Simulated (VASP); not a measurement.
Here is a VASP 6.6.1 calculation.

File INCAR:

```
PREC     = Accurate       # precision mode
ENCUT    = 600            # plane-wave cutoff, eV
EDIFF    = 1E-6           # SCF threshold, eV
ISMEAR   = 0              # smearing method
SIGMA    = 0.02           # smearing width, eV
LREAL    = False          # projectors in reciprocal space
LASPH    = True           # aspherical terms in the spheres
NELM     = 120            # most SCF steps
ALGO     = Normal         # electronic algorithm
ISIF     = 2              # what is computed and relaxed
LWAVE    = False          # write WAVECAR
LCHARG   = False          # write CHGCAR
GGA      = PE             # functional
NBANDS   = 29             # bands
GGA_COMPAT= False
```

KPOINTS

```
Automatic mesh
0
Gamma
  6 6 8
```

File POSCAR:

```
FeS2
1.0
    4.4873121356      0.0000000000      0.0000000000
    0.0000000000      5.4600234114      0.0000000000
    0.0000000000      0.0000000000      3.4216020080
Fe S
2 4
Direct
    0.0000000000      0.0000000000      0.0000000000
    0.5000000000      0.5000000000      0.5000000000
    0.2070328413      0.3751307683      0.0000000000
    0.2929671587      0.8751307683      0.5000000000
    0.7929671587      0.6248692317      0.0000000000
    0.7070328413      0.1248692317      0.5000000000
```

Potentials or basis: VASP PAW PBE potentials, release 64 (Fe, S).

Command:

```bash
$ cat potpaw_PBE.64/Fe/POTCAR potpaw_PBE.64/S/POTCAR > POTCAR
$ mpirun -np 1 vasp_std > vasp.out
```

Question: Predict the band gap on the k mesh.

Answer: 0.80 eV (least direct gap 1.10 eV).

Question: Estimate the pressure.

Answer: -4.0 GPa.

Stress tensor (GPa, compression positive):
```
-4.14  0.00  0.00
 0.00 -4.02  0.00
 0.00  0.00 -3.89
```

Caveat: the cell stands under tension. Spin polarisation is off, so any magnetic state and its effect on volume and gap are missing.

A run of the PBE single point behind this (6 atoms in its input) took 1.8 min of wall time on one MPI rank of AMD EPYC 9R45 (Zen 5). The host was shared, so the time is rough.
